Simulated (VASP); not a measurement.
A run of VASP 6.6.1:

Contents of INCAR:

```
PREC = Accurate
ENCUT = 600
EDIFF = 1E-6
ISMEAR = 0
SIGMA = 0.1
LREAL = F
LASPH = T
NELM = 120
ALGO = Normal
ISIF = 2
LWAVE = F
LCHARG = F
GGA = PS
NBANDS = 26
GGA_COMPAT = F
```

KPOINTS

```
Automatic mesh
0
Gamma
  4 4 4
```

The input POSCAR:

```
Al2Cu
1.0
   -2.9961666531      2.9961666531      2.4142997882
    2.9961666531     -2.9961666531      2.4142997882
    2.9961666531      2.9961666531     -2.4142997882
Al Cu
4 2
Direct
    0.3406588573      0.1593411427      0.5000000000
    0.1593411427      0.6593411427      0.8186822855
    0.8406588573      0.3406588573      0.1813177145
    0.6593411427      0.8406588573      0.5000000000
    0.7500000000      0.7500000000      0.0000000000
    0.2500000000      0.2500000000      0.0000000000
```

Potentials or basis: VASP PAW PBE potentials, release 64 (Al, Cu).

Run with:

```console
$ cat potpaw_PBE.64/Al/POTCAR potpaw_PBE.64/Cu/POTCAR > POTCAR
$ mpirun -np 1 vasp_std > vasp.out
```

Hardware: 1 thread of Intel Xeon 8481C, on a shared host.

Problem. Estimate the wall time of this run.

Solution. Wall time 70 s on 1 thread of Intel Xeon 8481C, with other jobs on the host, peak memory 0.24 GiB. Counts: scf iterations 16, k points 13.
